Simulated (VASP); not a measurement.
## Os: relaxation of cell and atoms with revPBE

Os:

```xyz
1
Lattice="0.0000 1.9125 1.9125 1.9125 0.0000 1.9125 1.9125 1.9125 0.0000" Properties=species:S:1:pos:R:3 pbc="T T T"
Os    0.0000    0.0000    0.0000
```

This isn't the form of Os at room conditions, which is hcp.

```yaml
Program: VASP 6.6.1
Task: relaxation of cell and atoms
Functional: revPBE
Potentials_or_basis: VASP PAW PBE potentials, release 64 (Os)
Cutoff: 600 eV
k_mesh: 14 × 14 × 14
Occupations: fermi-dirac, width 0.1 eV
Spin: no spin polarisation
Dipole_correction: no
Further_INCAR_settings: ALGO = Normal; EDIFF = 1e-07; IBRION = 2; EDIFFG = -0.01; NSW = 80; ISIF = 3
```

```yaml
Relaxed_volume: 14.45 Å³/atom
Relaxed_cell: a = 2.734 Å, b = 2.734 Å, c = 2.734 Å, α = 60.00°, β = 60.00°, γ = 60.00°
Space_group_after_relaxing_to_0.1_Å: Fm-3m (No. 225)
Energy_gained_by_relaxing: 18.5 meV/atom
Ionic_steps: 4
Pressure_after_relaxing: 0.0 GPa
Band_gap_on_the_k_mesh: zero (bands 4 and 5 overlap by 3.56 eV)
```

The path:
| step | energy change (eV) | largest force (eV/Å) | pressure (GPa) | volume (Å³) |
| --- | --- | --- | --- | --- |
| 1 | 0.0000 | 0.0000 | 13.44 | 13.99 |
| 2 | 0.2527 | 0.0000 | -36.87 | 16.51 |
| 3 | -0.0184 | 0.0000 | -0.78 | 14.48 |
| 4 | -0.0185 | 0.0000 | -0.04 | 14.45 |

Final structure:
```xyz
1
Lattice="0.0000 1.9332 1.9332 1.9332 0.0000 1.9332 1.9332 1.9332 0.0000" Properties=species:S:1:pos:R:3 pbc="T T T"
Os    0.0000    0.0000    0.0000
```

Levels at points of the mesh, in eV from the Fermi level:
| k point | band 1 | band 2 | band 3 | band 4 | band 5 | band 6 | band 7 | band 8 |
| --- | --- | --- | --- | --- | --- | --- | --- | --- |
| (0.00, 0.00, 0.00) | -10.49 | -2.83 | -2.83 | -2.83 | 0.07 | 0.07 | 14.28 | 19.92 |
| (0.50, 0.00, 0.00) | -7.37 | -2.98 | -2.98 | -0.18 | 2.37 | 2.37 | 8.66 | 13.81 |
| (0.50, 0.50, 0.00) | -7.24 | -6.54 | 2.32 | 2.32 | 3.02 | 3.02 | 11.84 | 12.11 |

Wall time 25 s on 1 thread of Intel(R) Xeon(R) Platinum 8488C (Sapphire Rapids), with other jobs on the host, peak memory 0.15 GiB.

Caveat: the PAW data sets were made with another functional, which shifts forces and pressure a little; spin-orbit coupling is left out, which moves the levels of the heavy elements.
